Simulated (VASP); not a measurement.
Set up this calculation in VASP 6.6.1, as the native input.

```yaml
Task: relaxation of cell and atoms
Functional: PBE
Dispersion: D3(BJ)
Potentials_or_basis: VASP PAW PBE potentials, release 64 (Pb_d, F)
Cutoff: 600 eV
k_mesh: 6 × 6 × 6
Occupations: fermi-dirac, width 0.02 eV
Spin: no spin polarisation
Dipole_correction: no
Further_INCAR_settings: ALGO = Normal; EDIFF = 1e-07; IBRION = 2; EDIFFG = -0.005; NSW = 80; ISIF = 3
```

The structure of PbF2 lies in POSCAR:

```
PbF2
1.0
    0.0000000000      2.9636600000      2.9636600000
    2.9636600000      0.0000000000      2.9636600000
    2.9636600000      2.9636600000      0.0000000000
Pb F
1 2
Direct
    0.0000000000      0.0000000000      0.0000000000
    0.2500000000      0.2500000000      0.2500000000
    0.7500000000      0.7500000000      0.7500000000
```

The input as run:

INCAR

```
PREC = Accurate
ENCUT = 600
EDIFF = 1E-7
ISMEAR = -1
SIGMA = 0.02
LREAL = False
LASPH = True
NELM = 100
ALGO = Normal
ISIF = 3
LWAVE = False
LCHARG = False
GGA = PE
IVDW = 12
IBRION = 2
NSW = 80
EDIFFG = -0.005
```

KPOINTS

```
Automatic mesh
0
Gamma
  6 6 6
```

Potentials or basis: VASP PAW PBE potentials, release 64 (Pb_d, F).

Launch:

```console
$ cat potpaw_PBE.64/Pb_d/POTCAR potpaw_PBE.64/F/POTCAR > POTCAR
$ mpirun -np 1 vasp_std > vasp.out
```

It gave:

```
Relaxed volume                        : 17.61 Å³/atom
Relaxed cell                          : a = 4.211 Å, b = 4.211 Å, c = 4.211 Å, α = 60.00°, β = 60.00°, γ = 60.00°
Space group after relaxing (to 0.1 Å) : Fm-3m (No. 225)
Energy gained by relaxing             : 0.8 meV/atom
Ionic steps                           : 3
Pressure after relaxing               : 0.0 GPa
Band gap on the k mesh                : 4.44 eV (least direct gap 4.56 eV)
Dispersion energy per atom            : -0.151 eV
```

Caveat: spin-orbit coupling is left out, which moves the levels of the heavy elements.

Wall time 48 s on 1 thread of AMD EPYC 7R13 Processor (Zen 3), with other jobs on the host, peak memory 0.19 GiB.
